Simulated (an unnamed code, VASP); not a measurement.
Two plane-wave programs on MoS2

```xyz
3
Lattice="3.1916 0.0000 0.0000 -1.5958 2.7366 0.0000 0.0000 0.0000 21.1300" Properties=species:S:1:pos:R:3 pbc="T T T"
S     1.5958    0.9122    9.0000
S     1.5958    0.9122   12.1300
Mo    0.0000    1.8244   10.5650
```

Alike in both runs: task relaxation of the atoms; functional PBEsol; k mesh 12 × 12 × 1; occupations gaussian, width 0.02 eV; no spin polarisation.

|  | VASP | unnamed code |
| --- | --- | --- |
| version | VASP 6.6.1 | unnamed code |
| potentials or method | VASP PAW PBE potentials, release 64 (S, Mo_sv) | scalar-relativistic, plane waves, PAW |
| plane-wave cutoff (eV) | 450 | 420 |
| valence electrons in the cell | 26 | 26 |

```tsv
	VASP	unnamed code	unnamed code less VASP
gap on the k mesh at the Fermi level, each at its own relaxed structure (eV)	1.61	1.60	-0.013
```

VASP's potentials were made for PBE, not for PBEsol. The unnamed code's warnings: slab cell height set.

Cost of the runs:

|  | VASP | unnamed code |
| --- | --- | --- |
| wall time | not given | 25 s |
| run on | 1 core | 4 threads |
| processor | Intel Xeon (Emerald Rapids) | Intel Xeon Platinum 8259CL (Skylake/Cascade Lake) |
| launch command | `mpirun -np 1 vasp_std > vasp.out` | `dft run input.yaml --threads 4 --pin off --max-ram 12288MiB --backend cpu --events-out ev --progress --plain --runs-dir out` |

Each time is that of a single run on a host shared with other jobs, which can slow it. The unnamed code's time covers its whole relaxation, of 5 steps. The unnamed code was a development build.
